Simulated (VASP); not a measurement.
Here is a VASP 6.6.1 calculation.

The input INCAR:

```
SYSTEM = Al13Ga3As16
PREC = Accurate
ENCUT = 500
EDIFF = 1E-6
ISMEAR = -1
SIGMA = 0.05
LREAL = Auto
LASPH = .True.
NELM = 120
ALGO = Normal
ISIF = 2
LWAVE = .False.
LCHARG = .False.
GGA = PS
ISYM = 0
NBANDS = 196
GGA_COMPAT = .False.
```

The input KPOINTS:

```
Automatic mesh
0
Gamma
  1 1 1
  0.25 0.25 0.25
```

POSCAR

```
Al13Ga3As16
1.0
   11.3448433122      0.0000000000      0.0000000000
    0.0000000000     11.3448433122      0.0000000000
    0.0000000000      0.0000000000     11.3448433122
Al Ga As
26 6 32
Direct
    0.9998830000      0.0001060000      0.0001060000
    0.9998220000      0.0000300000      0.4998990000
    0.0003180000      0.4998350000      0.4996080000
    0.5000900000      0.9998500000      0.9998280000
    0.5002420000      0.0003130000      0.4997410000
    0.4998040000      0.4997460000      0.9999780000
    0.5001440000      0.5000610000      0.4997520000
    0.2494470000      0.2504990000      0.9996410000
    0.2498970000      0.2505240000      0.4998480000
    0.2496440000      0.7502760000      0.9996300000
    0.2498140000      0.7498810000      0.4997240000
    0.7496070000      0.2501010000      0.9998080000
    0.7496360000      0.2503550000      0.4996260000
    0.7498680000      0.7496260000      0.9999220000
    0.7500120000      0.7505120000      0.4995060000
    0.2502470000      0.0006150000      0.2497380000
    0.2499500000      0.0002920000      0.7498520000
    0.7499980000      0.0003050000      0.7499180000
    0.7500130000      0.4999740000      0.7500240000
    0.0001780000      0.2505520000      0.2493260000
    0.9996200000      0.2504640000      0.7495780000
    0.0000720000      0.7498600000      0.7499660000
    0.5000780000      0.2503830000      0.2494270000
    0.4996180000      0.2502400000      0.7498480000
    0.5003800000      0.7503490000      0.2493390000
    0.4999890000      0.7502000000      0.7494150000
    0.0002780000      0.5003300000      0.0005830000
    0.2504080000      0.5007940000      0.2500510000
    0.2502920000      0.5005580000      0.7503480000
    0.7509250000      0.0004710000      0.2502000000
    0.7510150000      0.5009630000      0.2499420000
    0.0002410000      0.7506480000      0.2498410000
    0.1249950000      0.1253140000      0.1247670000
    0.1250540000      0.1255530000      0.6248690000
    0.1250080000      0.6253150000      0.1251420000
    0.1251170000      0.6249790000      0.6249140000
    0.6252080000      0.1247020000      0.1250410000
    0.6249580000      0.1254630000      0.6250000000
    0.6250700000      0.6247750000      0.1248930000
    0.6253380000      0.6253850000      0.6247090000
    0.3745190000      0.3751620000      0.1247510000
    0.3749010000      0.3753930000      0.6249300000
    0.3749240000      0.8751600000      0.1248210000
    0.3750140000      0.8754130000      0.6246440000
    0.8747000000      0.3751880000      0.1245800000
    0.8748900000      0.3753740000      0.6245670000
    0.8747970000      0.8747850000      0.1247680000
    0.8750860000      0.8751730000      0.6250680000
    0.3754270000      0.1257000000      0.3751970000
    0.3750500000      0.1253700000      0.8752090000
    0.3757240000      0.6257580000      0.3750780000
    0.3753800000      0.6256120000      0.8752220000
    0.8755380000      0.1258580000      0.3752130000
    0.8751670000      0.1253990000      0.8751680000
    0.8758000000      0.6258610000      0.3749880000
    0.8752990000      0.6249090000      0.8751690000
    0.1253810000      0.3754370000      0.3744590000
    0.1246380000      0.3755400000      0.8745610000
    0.1253890000      0.8756280000      0.3750340000
    0.1247710000      0.8753460000      0.8748640000
    0.6253280000      0.3754690000      0.3743120000
    0.6247650000      0.3750510000      0.8748750000
    0.6252340000      0.8755500000      0.3745270000
    0.6251370000      0.8750030000      0.8748500000
```

Potentials or basis: VASP PAW PBE potentials, release 64 (Al, Ga_d, As).

Run with:

```bash
$ cat potpaw_PBE.64/Al/POTCAR potpaw_PBE.64/Ga_d/POTCAR potpaw_PBE.64/As/POTCAR > POTCAR
$ mpirun -np 1 vasp_std > vasp.out
```

Estimate the band gap on the k mesh.

1.85 eV.

What does it give for the pressure?

0.3 GPa.

Estimate the largest force.

0.041 eV/Å.

Forces on the atoms (eV/Å):
```
Al   0.004  0.004  0.010
Al   0.016  0.014  0.011
Al   0.017  0.023  0.003
Al   0.007  0.007  0.008
Al   0.009  0.007  0.004
Al   0.005  0.013  0.010
Al   0.017  0.009  0.005
Al   0.010  0.007  0.002
Al   0.010  0.007 -0.002
Al   0.011  0.004  0.015
Al   0.015  0.009  0.018
Al   0.005 -0.003  0.008
Al   0.011  0.006  0.005
Al   0.008 -0.007  0.009
Al   0.012  0.013  0.003
Al   0.013  0.004  0.022
Al   0.013  0.013  0.010
Al   0.011  0.012  0.012
Al   0.008  0.018  0.006
Al   0.001  0.013  0.019
Al   0.009 -0.002  0.007
Al   0.010 -0.001  0.010
Al   0.014  0.000  0.020
Al   0.007  0.005  0.009
Al   0.007 -0.001  0.016
Al   0.004  0.010  0.009
Ga  -0.011 -0.012 -0.017
Ga  -0.006  0.005  0.002
Ga  -0.010 -0.001 -0.004
Ga  -0.002 -0.012 -0.002
Ga  -0.005 -0.012 -0.002
Ga   0.003 -0.008  0.001
As  -0.012 -0.011 -0.013
As  -0.015 -0.013 -0.010
As   0.005  0.001  0.004
As  -0.002  0.000  0.003
As  -0.001  0.016 -0.007
As  -0.009 -0.010 -0.014
As  -0.004  0.005 -0.002
As  -0.011 -0.016 -0.008
As  -0.001  0.005  0.000
As  -0.006  0.003  0.005
As  -0.007 -0.011 -0.010
As  -0.009 -0.013 -0.013
As   0.013  0.018  0.007
As  -0.014 -0.015 -0.017
As   0.013  0.026  0.019
As  -0.012 -0.018 -0.014
As  -0.015 -0.007 -0.018
As  -0.010 -0.007 -0.013
As  -0.026 -0.019 -0.025
As  -0.014 -0.020 -0.020
As  -0.019 -0.018 -0.027
As  -0.012 -0.005 -0.013
As  -0.014 -0.013 -0.005
As  -0.001  0.003  0.000
As  -0.005 -0.007 -0.003
As   0.011  0.016  0.018
As  -0.022 -0.022 -0.026
As  -0.006 -0.012 -0.010
As  -0.002  0.009 -0.002
As  -0.006 -0.009 -0.009
As   0.001  0.002  0.000
As  -0.012 -0.005 -0.006
```

Caveat: the PAW data sets were made with another functional, which shifts forces and pressure a little; a shifted mesh leaves out Γ, where band edges can lie. A k mesh can miss the band edges.

The PBEsol single point behind this (64 atoms in its input) took 68 min of wall time on one MPI rank of Intel Xeon 8259CL. The host was shared with other jobs, which can slow a run.
